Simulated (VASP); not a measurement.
# Mn in VASP: a series of runs

The runs below take Mn through single point, with PBE.

All numbers are computed with VASP 6.6.1; they aren't measurements. Logs are shortened: lines on timing, memory, paths and dates and some standing lists are left out, and cuts for length are marked.

### Step 1. The cell of the first run

The cell holds a slab with vacuum, 3 atoms: a = 2.550 Å, b = 2.550 Å, c = 17.164 Å, α = 90.00°, β = 90.00°, γ = 120.00°.

### Step 2. Single point, PBE

The input, INCAR:

```
SYSTEM = Mn
ALGO     = Normal         ! electronic algorithm
EDIFF    = 1E-6           ! SCF threshold, eV
ENCUT    = 400            ! plane-wave cutoff, eV
GGA      = PE             ! functional
GGA_COMPAT= .FALSE.      
ISIF     = 2              ! what is computed and relaxed
ISMEAR   = -1             ! smearing method
LASPH    = .TRUE.         ! aspherical terms in the spheres
LCHARG   = .FALSE.        ! write CHGCAR
LREAL    = .FALSE.        ! projectors in reciprocal space
LWAVE    = .FALSE.        ! write WAVECAR
NBANDS   = 26             ! bands
NELM     = 120            ! most SCF steps
NELMDL   = -8           
PREC     = Accurate       ! precision mode
SIGMA    = 0.03           ! smearing width, eV
```

The input, KPOINTS:

```
k-points
0
G
  5 5 1
  0 0 0
```

The input, POSCAR:

```
Mn
1.0
    2.5500000000      0.0000000000      0.0000000000
   -1.2750000000      2.2083650000      0.0000000000
    0.0000000000      0.0000000000     17.1641330000
Mn
3
Direct
    0.9964630000      0.9965560000      0.3794770000
    0.3264520000      0.6662370000      0.4973710000
    0.6699700000      0.3339420000      0.6228840000
```

Potentials or basis: VASP PAW PBE potentials, release 64 (Mn_pv).

Run with:

```bash
> cat potpaw_PBE.64/Mn_pv/POTCAR > POTCAR
> mpirun -np 1 vasp_std > vasp.out
```

OUTCAR:

```text
SYSTEM = Mn
   EDIFF = 1E-6
   ENCUT = 400
   GGA = PE
   ISIF = 2
   ISMEAR = -1
   LASPH = .TRUE.
   LREAL = .FALSE.
   NELM = 120
   NELMDL = -8
   PREC = Accurate

 ion  position               nearest neighbor table
   1  0.996  0.997  0.379-   2 2.49   2 2.51   2 2.51
   2  0.326  0.666  0.497-   1 2.49   1 2.51   1 2.51   3 2.60   3 2.61   3 2.62
   3  0.670  0.334  0.623-   2 2.60   2 2.61   2 2.62

  LATTYP: Found a hexagonal cell.
 ALAT       =     2.5500000000
 C/A-ratio  =     6.7310325490

  Lattice vectors:

 A1 = (   2.5500000000,   0.0000000000,   0.0000000000)
 A2 = (  -1.2750000000,   2.2083650000,   0.0000000000)
 A3 = (   0.0000000000,   0.0000000000,  17.1641330000)

Analysis of symmetry for initial positions (statically):
=====================================================================
 Subroutine PRICEL returns:
 Original cell was already a primitive cell.

 Routine SETGRP: Setting up the symmetry group for a
 hexagonal supercell.

 Subroutine GETGRP returns: Found  1 space group operations
 (whereof  1 operations were pure point group operations)
 out of a pool of 24 trial point group operations.

The static configuration has the point symmetry C_1 .

Analysis of symmetry for dynamics (positions and initial velocities):
=====================================================================
 Subroutine PRICEL returns:
 Original cell was already a primitive cell.

 Routine SETGRP: Setting up the symmetry group for a
 hexagonal supercell.

 Subroutine GETGRP returns: Found  1 space group operations
 (whereof  1 operations were pure point group operations)
 out of a pool of 24 trial point group operations.

The dynamic configuration has the point symmetry C_1 .

 Subroutine INISYM returns: Found  1 space group operations
 (whereof  1 operations are pure point group operations),
 and found     1 'primitive' translations

----------------------------------------------------------------------------------------

                                     Primitive cell

  volume of cell :      96.6569

  direct lattice vectors                    reciprocal lattice vectors
     2.550000000  0.000000000  0.000000000     0.392156863  0.226411848  0.000000000
    -1.275000000  2.208365000  0.000000000     0.000000000  0.452823695  0.000000000
     0.000000000  0.000000000 17.164133000     0.000000000  0.000000000  0.058261026

  length of vectors
     2.550000000  2.550000191 17.164133000     0.452823729  0.452823695  0.058261026

[... 62 lines left out ...]
   ISTART =      0    job   : 0-new  1-cont  2-samecut
   ICHARG =      2    charge: 1-file 2-atom 10-const
   ISPIN  =      1    spin polarized calculation?
   LNONCOLLINEAR =      F non collinear calculations
   LSORBIT =      F    spin-orbit coupling
   LASPH  =      T    aspherical Exc in radial PAW
   ENCUT  =  400.0 eV  29.40 Ry    5.42 a.u.   4.16  4.16 27.99*2*pi/ulx,y,z
   NELM   =    120;   NELMIN=  2; NELMDL= -8     # of ELM steps
   EDIFF  = 0.1E-05   stopping-criterion for ELM
   LREAL  =      F    real-space projection
[... 7 lines left out ...]
   TEBEG  =    0.0;   TEEND  =   0.0 temperature during run
   PSTRESS=    0.0 pullay stress
   NELECT =      39.0000    total number of electrons
   NUPDOWN=      -1.0000    fix difference up-down
   EMIN   =  10.00;   EMAX   =-10.00  energy-range for DOS
   EFERMI =   0.00;   METHOD = LEGACY
   ISMEAR =    -1;   SIGMA  =   0.03  broadening in eV -4-tet -1-fermi 0-gaus
   EFERMI_NEDOS =   21; number of points for ismear=-14 and -15
   IALGO  =     38    algorithm
   IMIX   =      4    mixing-type and parameters
     AMIX     =   0.40;   BMIX     =  1.00
     AMIX_MAG =   1.60;   BMIX_MAG =  1.00
  volume/ion in A,a.u.               =      32.22       217.42
  Fermi-wavevector in a.u.,A,eV,Ry     =   1.209721  2.286042 19.911121  1.463426
  Thomas-Fermi vector in A             =   2.345290
   LORBIT       =      0    0 simple, 1 ext, 2 COOP (PROOUT), +10 PAW based schemes
   GGA     = PE    functional components
   LHFCALC =     F    Hartree Fock is set to
   AEXX    =    0.0000 exact exchange contribution
   IVDW    =     0    specifies the selected vdW correction
   LEPSILON=     F    determine dielectric tensor
   LRPA    =     F    only Hartree local field effects (RPA)
 non-spin polarized calculation
  energy-cutoff  :      400.00
  volume of cell :       96.66
 maximum number of plane-waves:      1768
 NGX is ok and might be reduce to    18
   NGX =  9   NGY =  9   NGZ = 55

 number of electron      38.9999977 magnetization

 Free energy of the ion-electron system (eV)
  ---------------------------------------------------
  ext. energy  EPLUGINS =         0.00000000
  ---------------------------------------------------
  free energy    TOTEN  =       -24.50094283 eV

  energy without entropy =      -24.47973520  energy(sigma->0) =      -24.49033902

 E-fermi :   0.3599     XC(G=0):  -6.1081

 val. band max:        0.1508981647   @ k =   0.0000   0.2000   0.0000
 cond. band min:       0.3605012744   @ k =   0.4000   0.2000   0.0000
 fundamental gap:      0.2096031097
 Fermi energy:         0.3599399703

 k-point     1 :       0.0000    0.0000    0.0000
  band No.  band energies     occupation
      1     -47.8152      2.00000
      2     -47.6378      2.00000
      3     -47.3972      2.00000
      4     -47.3364      2.00000
      5     -47.3337      2.00000
      6     -47.3067      2.00000
[... 366 lines left out ...]
     25       4.8890      0.00000
     26       5.6382      0.00000

------------------------ aborting loop because EDIFF is reached ----------------------------------------

  FORCE on cell =-STRESS in cart. coord.  units (eV):
  Direction    XX          YY          ZZ          XY          YZ          ZX
  --------------------------------------------------------------------------------------
  -------------------------------------------------------------------------------------
  Total       -7.1582337     -7.1709333     -5.5382189      0.0067056     -0.0284114     -0.0171346
  in kB     -118.6543176   -118.8648264    -91.8010802      0.1111512     -0.4709458     -0.2840222
  external PRESSURE =    -109.7734081 kB  Pullay stress =       0.0000000 kB

 VOLUME and BASIS-vectors are now :
 -----------------------------------------------------------------------------
  energy-cutoff  :      400.00
  volume of cell :       96.66
      direct lattice vectors                 reciprocal lattice vectors
     2.550000000  0.000000000  0.000000000     0.392156863  0.226411848  0.000000000
    -1.275000000  2.208365000  0.000000000     0.000000000  0.452823695  0.000000000
     0.000000000  0.000000000 17.164133000     0.000000000  0.000000000  0.058261026

 POSITION                                       TOTAL-FORCE (eV/Angst)
 -----------------------------------------------------------------------------------
      1.27037      2.20076      6.51339        -0.000050      0.008157      1.137065
     -0.01700      1.47129      8.53694         0.007289     -0.003637      0.202947
      1.28265      0.73747     10.69126        -0.007239     -0.004520     -1.340012
 -----------------------------------------------------------------------------------
    total drift:                               -0.001421     -0.000975     -0.000195

  FREE ENERGIE OF THE ION-ELECTRON SYSTEM (eV)
  ---------------------------------------------------
  free  energy   TOTEN  =       -24.5009428339 eV

  energy  without entropy=      -24.4797352020  energy(sigma->0) =      -24.49033902
```

OSZICAR:

```text
N       E                     dE             d eps       ncg     rms          rms(c)
DAV:   1     0.349407191609E+03    0.34941E+03   -0.22325E+04   844   0.134E+03
DAV:   2    -0.140118968176E+02   -0.36342E+03   -0.35493E+03   690   0.423E+02
DAV:   3    -0.294303078015E+02   -0.15418E+02   -0.14894E+02   790   0.107E+02
[... 21 lines left out ...]
DAV:  25    -0.245009105998E+02   -0.11324E-03   -0.15229E-05   592   0.291E-02    0.700E-03
DAV:  26    -0.245009321417E+02   -0.21542E-04   -0.25317E-06   542   0.118E-02    0.184E-03
DAV:  27    -0.245009407200E+02   -0.85783E-05   -0.62141E-07   370   0.443E-03    0.733E-04
DAV:  28    -0.245009424352E+02   -0.17152E-05   -0.11740E-07   346   0.168E-03    0.530E-04
DAV:  29    -0.245009428339E+02   -0.39868E-06   -0.53003E-08   346   0.159E-03
   1 F= -.24500943E+02 E0= -.24490339E+02  d E =-.212076E-01
```

stdout:

```text
POSCAR found type information on POSCAR Mn
 POSCAR found :  1 types and       3 ions
 scaLAPACK will be used
 LDA part: xc-table for (Slater+PW92), standard interpolation
 POSCAR, INCAR and KPOINTS ok, starting setup
 FFT: planning ... GRIDC
 FFT: planning ... GRID_SOFT
 FFT: planning ... GRID
 WAVECAR not read
 entering main loop
```

Run time: 42 s. Hardware: 1 thread of Intel Xeon 6975P-C, shared host; peak memory 0.18 GiB.

What came out:

```yaml
Free_energy: -24.5009 eV
Largest_force: 1.340 eV/Å
```

Forces in eV/Å, atoms in the order of the input:
```
Mn   0.000  0.008  1.137
Mn   0.007 -0.004  0.203
Mn  -0.007 -0.005 -1.340
```

Caveat: the k points lie up to 0.57 Å⁻¹ apart; the run has no spin polarisation.

### Step 3. Single point, PBE, collinear spin, ferromagnetic start

The input, INCAR:

```
PREC = Accurate ; ENCUT = 400
EDIFF = 1E-6 ; ISMEAR = -1
SIGMA = 0.03 ; LREAL = False
LASPH = True ; NELM = 200
ALGO = Normal ; ISIF = 2
LWAVE = False ; LCHARG = False
ISPIN = 2 ; MAGMOM = 3 3 3
LORBIT = 11 ; LMAXMIX = 4
GGA = PE ; NBANDS = 30
GGA_COMPAT = False ; NELMDL = -8
```

The input, KPOINTS:

```
regular mesh
0
Gamma
  5 5 1
```

POSCAR is that of step 2.

Potentials or basis: VASP PAW PBE potentials, release 64 (Mn_pv).

Run with:

```bash
> cat potpaw_PBE.64/Mn_pv/POTCAR > POTCAR
> mpirun -np 1 vasp_std > vasp.out
```

Wall time 4.9 min (1 thread of Intel Xeon 6975P-C, shared host); peak memory 0.23 GiB.

It converged, with:

| Quantity | Value |
| --- | --- |
| Free energy | -24.3199 eV |
| Largest force | 0.384 eV/Å |
| Net moment | 5.22 μB per cell |
| Site moments | Mn +1.43, +1.17, +2.37 μB |
| Valence electrons inside the program's atomic spheres | Mn 11.74, 11.82, 11.70 |

Forces in eV/Å, atoms in the order of the input:
```
Mn   0.013 -0.013  0.297
Mn  -0.022  0.008  0.087
Mn   0.010  0.005 -0.384
```

Levels at points of the mesh, in eV from the Fermi level:
Spin up:
| k point | band 18 | band 19 | band 20 | band 21 | band 22 | band 23 | band 24 | band 25 | band 26 | band 27 |
| --- | --- | --- | --- | --- | --- | --- | --- | --- | --- | --- |
| (0.00, 0.00, 0.00) | -1.47 | -1.24 | -1.23 | -1.10 | -0.47 | -0.45 | -0.20 | -0.17 | 0.09 | 0.54 |
Spin down:
| k point | band 13 | band 14 | band 15 | band 16 | band 17 | band 18 | band 19 | band 20 | band 21 | band 22 |
| --- | --- | --- | --- | --- | --- | --- | --- | --- | --- | --- |
| (0.00, 0.00, 0.00) | -0.75 | -0.63 | -0.40 | -0.40 | -0.13 | -0.10 | -0.09 | 0.28 | 0.29 | 0.50 |

Caveat: the k points lie up to 0.57 Å⁻¹ apart.
